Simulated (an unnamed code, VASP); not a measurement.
ZnSe in VASP and in the unnamed code

```
Zn Se
1.0
     4.06540    0.00000    0.00000
    -2.03270    3.52074    0.00000
     0.00000    0.00000   18.01250
Zn Se
2 2
Direct
  0.33333 0.66667 0.26405
  0.66667 0.33333 0.56419
  0.66667 0.33333 0.24983
  0.33333 0.66667 0.54997
```

Alike in both runs: task single point; functional PBE; dispersion D3(BJ); k mesh 9 × 9 × 1; occupations gaussian, width 0.05 eV; no spin polarisation.

|  | VASP | unnamed code |
| --- | --- | --- |
| version | VASP 6.6.1 | unnamed code |
| potentials or method | VASP PAW PBE potentials, release 64 (Zn, Se), cutoff 400 eV | scalar-relativistic, plane waves, PAW |
| valence electrons in the cell | 36 | 56 |

```csv
,VASP,unnamed code,unnamed code less VASP
gap on the k mesh at the Fermi level (eV),1.33,1.33,-0.001
least direct gap on the mesh (eV),1.33,1.33,-0.001
rms of the force components (eV/Å),0.020,0.019,-0.0012
```

VASP's potentials hold 36 valence electrons a cell and the unnamed code's 56, so a difference there can come from the potentials and not from the codes.

Run times:

- unnamed code: 12 s of wall time on 1 thread of an Arm Neoverse V2, started by `dft run input.yaml --threads 1 --pin off --max-ram 3072MiB --backend cpu --events-out ev --progress --plain --runs-dir out`.

Each run was timed once on a shared host, so it is rough. A run may also have computed things that aren't shown. The unnamed code was a development build.
